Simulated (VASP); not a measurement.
# Fe in VASP: further runs, part 2 of 2

VASP 6.6.1. The steps go on from the part before.

### 3 Single point, PBEsol

This run uses another cell than the first one: it holds 2 atoms, not 4.

File INCAR:

```
SYSTEM = Fe
PREC = Accurate ; ENCUT = 520
EDIFF = 1E-7 ; ISMEAR = 0
SIGMA = 0.1 ; LREAL = .FALSE.
LASPH = .TRUE. ; NELM = 60
ALGO = Fast ; ISIF = 2
LWAVE = .FALSE. ; LCHARG = .FALSE.
GGA = PS ; NBANDS = 15
```

File KPOINTS:

```
Automatic mesh
0
G
  32 32 32
  0 0 0
```

File POSCAR:

```
Fe
1.0
   -1.2241556477      1.2241556477      3.6303203235
    1.2241556477     -1.2241556477      3.6303203235
    1.2241556477      1.2241556477     -3.6303203235
Fe
2
Direct
    0.8518759161      0.8518759161      0.0000000000
    0.1481240839      0.1481240839      0.0000000000
```

Potentials or basis: VASP PAW PBE potentials, release 64 (Fe).

Command:

```bash
cat potpaw_PBE.64/Fe/POTCAR > POTCAR
mpirun -np 1 vasp_std > vasp.out
```

OUTCAR:

```text
SYSTEM = Fe
   PREC = Accurate
   ENCUT = 520
   EDIFF = 1E-7
   ISMEAR = 0
   LREAL = .FALSE.
   LASPH = .TRUE.
   NELM = 60
   ISIF = 2
   GGA = PS

 ion  position               nearest neighbor table
   1  0.852  0.852  0.000-   2 2.15   2 2.28   2 2.28   2 2.28   2 2.28
   2  0.148  0.148  0.000-   1 2.15   1 2.28   1 2.28   1 2.28   1 2.28

  LATTYP: Found a body centered tetragonal cell.
 ALAT       =     2.4483112954
 C/A-ratio  =     2.9655708654

  Lattice vectors:

[... 622 lines left out ...]

  FORCE on cell =-STRESS in cart. coord.  units (eV):
  Direction    XX          YY          ZZ          XY          YZ          ZX
  --------------------------------------------------------------------------------------
  -------------------------------------------------------------------------------------
  Total       -0.0539016     -0.0539016     -0.1744696      0.0000000      0.0000000     -0.0000000
  in kB       -3.9685724     -3.9685724    -12.8455317      0.0000000      0.0000000     -0.0000000
  external PRESSURE =      -6.9275588 kB  Pullay stress =       0.0000000 kB

 VOLUME and BASIS-vectors are now :
 -----------------------------------------------------------------------------
  energy-cutoff  :      520.00
  volume of cell :       21.76
      direct lattice vectors                 reciprocal lattice vectors
    -1.224155648  1.224155648  3.630320323     0.000000000  0.408444793  0.137728893
     1.224155648 -1.224155648  3.630320323     0.408444793  0.000000000  0.137728893
     1.224155648  1.224155648 -3.630320323     0.408444793  0.408444793  0.000000000

 POSITION                                       TOTAL-FORCE (eV/Angst)
 -----------------------------------------------------------------------------------
      0.00000      0.00000      6.18516         0.000000      0.000000      0.043802
      0.00000      0.00000      1.07548        -0.000000     -0.000000     -0.043802
 -----------------------------------------------------------------------------------
    total drift:                               -0.000000     -0.000000      0.000000

  FREE ENERGIE OF THE ION-ELECTRON SYSTEM (eV)
  ---------------------------------------------------
  free  energy   TOTEN  =       -17.0085416395 eV

  energy  without entropy=      -17.0007956154  energy(sigma->0) =      -17.00466863
```

OSZICAR:

```text
N       E                     dE             d eps       ncg     rms          rms(c)
DAV:   1     0.760762771484E+02    0.76076E+02   -0.71459E+03 72910   0.140E+03
DAV:   2    -0.177487346539E+02   -0.93825E+02   -0.83085E+02 71853   0.243E+02
DAV:   3    -0.198553564118E+02   -0.21066E+01   -0.20167E+01 85951   0.529E+01
DAV:   4    -0.198690481294E+02   -0.13692E-01   -0.13690E-01 84495   0.365E+00
DAV:   5    -0.198692420788E+02   -0.19395E-03   -0.19395E-03 87568   0.431E-01    0.172E+01
RMM:   6    -0.172283156419E+02    0.26409E+01   -0.11331E+01 77602   0.503E+01    0.291E+00
RMM:   7    -0.170400745810E+02    0.18824E+00   -0.10609E+00 77975   0.172E+01    0.160E+00
RMM:   8    -0.170146680138E+02    0.25407E-01   -0.16778E-01 80566   0.297E+00    0.317E-01
RMM:   9    -0.170104141155E+02    0.42539E-02   -0.33783E-02 79836   0.301E+00    0.412E-01
RMM:  10    -0.170085328692E+02    0.18812E-02   -0.79948E-03 82121   0.784E-01    0.101E-01
RMM:  11    -0.170085138340E+02    0.19035E-04   -0.22046E-03 79881   0.761E-01    0.555E-02
RMM:  12    -0.170085304504E+02   -0.16616E-04   -0.40427E-04 81815   0.175E-01    0.623E-03
RMM:  13    -0.170085388034E+02   -0.83530E-05   -0.83690E-05 85577   0.988E-02    0.366E-03
RMM:  14    -0.170085411539E+02   -0.23505E-05   -0.19116E-05 83124   0.420E-02    0.645E-03
RMM:  15    -0.170085414751E+02   -0.32121E-06   -0.66582E-06 82857   0.266E-02    0.177E-03
RMM:  16    -0.170085415500E+02   -0.74856E-07   -0.13664E-06 73048   0.860E-03    0.140E-03
RMM:  17    -0.170085416395E+02   -0.89550E-07   -0.36060E-07 65359   0.643E-03
   1 F= -.17008542E+02 E0= -.17004669E+02  d E =-.774602E-02
```

Run time: 34 min. Hardware: 1 thread of Intel Xeon 6975P-C (Granite Rapids), shared host; peak memory 0.77 GiB.

Results:

| Property | Result |
| --- | --- |
| Free energy | -17.0085 eV |
| Pressure | -0.7 GPa |
| Largest force | 0.044 eV/Å |
| Band gap on the k mesh | zero (bands 8 and 9 overlap by 2.14 eV) |

Forces in eV/Å, atoms in the order of the input:
```
Fe   0.000  0.000  0.044
Fe   0.000  0.000 -0.044
```

Caveat: the PAW data sets were made with another functional, which shifts forces and pressure a little; the run has no spin polarisation.
